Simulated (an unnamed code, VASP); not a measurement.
## Two plane-wave programs on Zr2BAs3

INCAR

```
ALGO     = Normal         # electronic algorithm
EDIFF    = 1E-6           # SCF threshold, eV
EDIFFG   = -0.04          # ionic threshold
ENCUT    = 600            # plane-wave cutoff, eV
GGA      = PE             # functional
IBRION   = 2              # ionic algorithm
ISIF     = 3              # what is computed and relaxed
ISMEAR   = 0              # smearing method
IVDW     = 12             # dispersion correction
LASPH    = True           # aspherical terms in the spheres
LCHARG   = False          # write CHGCAR
LREAL    = False          # projectors in reciprocal space
LWAVE    = False          # write WAVECAR
NELM     = 60             # most SCF steps
NSW      = 90             # ionic steps
PREC     = Accurate       # precision mode
SIGMA    = 0.1            # smearing width, eV
```

File KPOINTS:

```
k-points
0
Gamma
  6 6 2
```

POSCAR

```
Zr2BAs3
1.0
    3.7930116700      0.0000000000      0.0000000000
   -1.8965058300      3.2848444600      0.0000000000
    0.0000000000      0.0000000000     10.4187043800
Zr B As
2 1 3
Direct
    0.3333333300      0.6666666700      0.1461914200
    0.3333333300      0.6666666700      0.8403461400
    0.0000000000      0.0000000000      0.1908586600
    0.0000000000      0.0000000000      0.0000000000
    0.3333333300      0.6666666700      0.4022213400
    0.6666666700      0.3333333300      0.6806922800
```

Input for the unnamed code:

```yaml
crystal:
  lattice:
    - [3.79301167, 0.0, 0.0]
    - [-1.89650583, 3.28484446, 0.0]
    - [0.0, 0.0, 10.41870438]
  atoms:
    - { symbol: Zr, position: [0.33333333, 0.66666667, 0.14619142] }
    - { symbol: Zr, position: [0.33333333, 0.66666667, 0.84034614] }
    - { symbol: B, position: [0.0, 0.0, 0.19085866] }
    - { symbol: As, position: [0.0, 0.0, 0.0] }
    - { symbol: As, position: [0.33333333, 0.66666667, 0.40222134] }
    - { symbol: As, position: [0.66666667, 0.33333333, 0.68069228] }
basis:
  ecutwfc: 420
kpoints:
  mp_grid: { grid: [6, 6, 2] }
hamiltonian:
  xc: pbe
  dispersion: d3bj
scf:
  occupations: { method: gaussian, width: 0.1 }
  lower_state_search: "off"
output:
  forces: true
  stress: true
  eigenvalues: true
relax:
  adjacent_minimum: "off"
  f_tol: 0.04
  max_steps: 70
  cell: { stress_tol: 0.4 }
```

Alike in both runs: task relaxation of cell and atoms; functional PBE; dispersion D3(BJ); k mesh 6 × 6 × 2; occupations gaussian, width 0.1 eV; no spin polarisation.

```csv
,VASP,unnamed code
version,VASP 6.6.1,unnamed code
potentials or method,"VASP PAW PBE potentials, release 64 (Zr_sv, B, As)","scalar-relativistic, plane waves, PAW"
plane-wave cutoff (eV),600,420
valence electrons in the cell,42,72
```

```tsv
	VASP	unnamed code	unnamed code less VASP
gap on the k mesh at the Fermi level, each at its own relaxed structure (eV)	none	none	-
relaxed volume (Å³/atom)	18.38	18.35	-0.031
relaxed length of the cell vector where the two differ most in proportion (Å)	3.405	3.399	-0.0050
```

A gap of «none» marks a metal or a gap that the smearing closes. VASP's potentials hold 42 valence electrons a cell and the unnamed code's 72, so a difference there can come from the potentials and not from the codes.

Noted on VASP's run: the volume moved by over 15 %.

Run times:

|  | unnamed code | VASP |
| --- | --- | --- |
| wall time | 285 s | not given |
| run on | 1 thread | 1 core |
| processor | Arm Neoverse N1 | Intel Xeon Platinum 8259CL (Skylake/Cascade Lake) |
| launch command | `dft run input.yaml --threads 1 --pin off --max-ram 2560MiB --backend cpu --events-out ev --progress --plain --runs-dir out` | `mpirun -np 1 vasp_std > vasp.out` |

Each time is that of a single run on a host shared with other jobs, which can slow it. The unnamed code's time covers its whole relaxation, of 17 steps. The unnamed code was a development build. These times show the scale of the cost.
